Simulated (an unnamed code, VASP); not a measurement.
## WS2: VASP beside the unnamed code

```
W S
1.0
     3.18778    0.00000    0.00000
    -1.59389    2.76070    0.00000
     0.00000    0.00000   14.77497
W S
2 4
Direct
  0.27059 0.66667 0.25000
  0.72941 0.33333 0.75000
  0.39607 0.66667 0.64367
  0.60393 0.33333 0.14367
  0.39607 0.66667 0.85633
  0.60393 0.33333 0.35633
```

Change from the starting cell: mode 4 (3.6 1/cm) frozen in, largest displacement -0.200 Å.

Alike in both runs: task single point; functional PBE; k mesh 12 × 12 × 2; occupations gaussian, width 0.05 eV; no spin polarisation.

|  | VASP | unnamed code |
| --- | --- | --- |
| version | VASP 6.6.1 | unnamed code |
| potentials or method | VASP PAW PBE potentials, release 64 (W_sv, S) | scalar-relativistic, plane waves, PAW |
| plane-wave cutoff (eV) | 520 | 420 |
| valence electrons in the cell | 52 | 52 |

|  | VASP | unnamed code | unnamed code less VASP |
| --- | --- | --- | --- |
| gap on the k mesh at the Fermi level (eV) | 1.63 | 1.62 | -0.014 |
| least direct gap on the mesh (eV) | 1.80 | 1.80 | -0.003 |
| pressure (GPa) | 0.0 | 0.0 | +0.04 |

With one functional, cell and mesh, what is left measures potentials, basis and numerics.

Spin-orbit coupling is off throughout.

Time and hardware:

|  | VASP | unnamed code |
| --- | --- | --- |
| wall time | not given | 7.3 s |
| run on | 1 core | 2 threads |
| processor | Intel Xeon 6975P-C (Granite Rapids) | Intel Xeon 6975P-C (Granite Rapids) |
| launch command | `mpirun -np 1 vasp_std > vasp.out` | `dft run input.yaml --threads 2 --pin off --max-ram 5120MiB --backend cpu --events-out ev --progress --plain --runs-dir out` |

Each time is that of a single run on a shared host, so it is rough. A time includes anything else that the run computed. The unnamed code was a development build. These times show the scale of the cost.
